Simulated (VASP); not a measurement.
Set up this calculation in VASP 6.6.1, as the native input.

```
Task                   : relaxation of cell and atoms
Functional             : PBEsol
Potentials or basis    : VASP PAW PBE potentials, release 64 (Ge_d)
Cutoff                 : 600 eV
k mesh                 : 7 × 7 × 4
Occupations            : fermi-dirac, width 0.15 eV
Spin                   : no spin polarisation
Dipole correction      : no
Further INCAR settings : ALGO = Normal; EDIFF = 1e-06; IBRION = 2; EDIFFG = -0.005; NSW = 80; ISIF = 3
```

The structure of Ge lies in POSCAR:

```
Ge
1.0
    3.9975860000      0.0000000000      0.0000000000
   -1.9987930000      3.4620110000      0.0000000000
    0.0000000000      0.0000000000      6.5993780000
Ge
4
Direct
    0.6666666667      0.3333333333      0.0629010000
    0.3333333333      0.6666666667      0.5629010000
    0.6666666667      0.3333333333      0.4370990000
    0.3333333333      0.6666666667      0.9370990000
```

This isn't the form of Ge at room conditions, which is diamond.

The input as run:

INCAR

```
ALGO = Normal ; EDIFF = 1E-6
EDIFFG = -0.005 ; ENCUT = 600
GGA = PS ; IBRION = 2
ISIF = 3 ; ISMEAR = -1
LASPH = True ; LCHARG = False
LREAL = False ; LWAVE = False
NELM = 80 ; NSW = 80
PREC = Accurate ; SIGMA = 0.15
```

KPOINTS

```
k-points
0
Gamma
  7 7 4
```

Potentials or basis: VASP PAW PBE potentials, release 64 (Ge_d).

The run is started by

```sh
$ cat potpaw_PBE.64/Ge_d/POTCAR > POTCAR
$ mpirun -np 1 vasp_std > vasp.out
```

It gave:

```
Relaxed volume                        : 22.82 Å³/atom
Relaxed cell                          : a = 4.001 Å, b = 4.001 Å, c = 6.582 Å, α = 90.00°, β = 90.00°, γ = 120.00°
Space group after relaxing (to 0.1 Å) : P6_3/mmc (No. 194)
Energy gained by relaxing             : 0.1 meV/atom
Ionic steps                           : 13
Pressure after relaxing               : 0.0 GPa
Largest force after relaxing          : 0.005 eV/Å
Band gap on the k mesh                : 0.05 eV (least direct gap 0.14 eV)
```

Caveat: the smearing spreads over this small gap; the PAW data sets were made with another functional, which shifts forces and pressure a little.

Run time: 3.7 min on 1 thread of Intel(R) Xeon(R) Platinum 8488C (Sapphire Rapids), with other jobs on the host, peak memory 0.24 GiB.
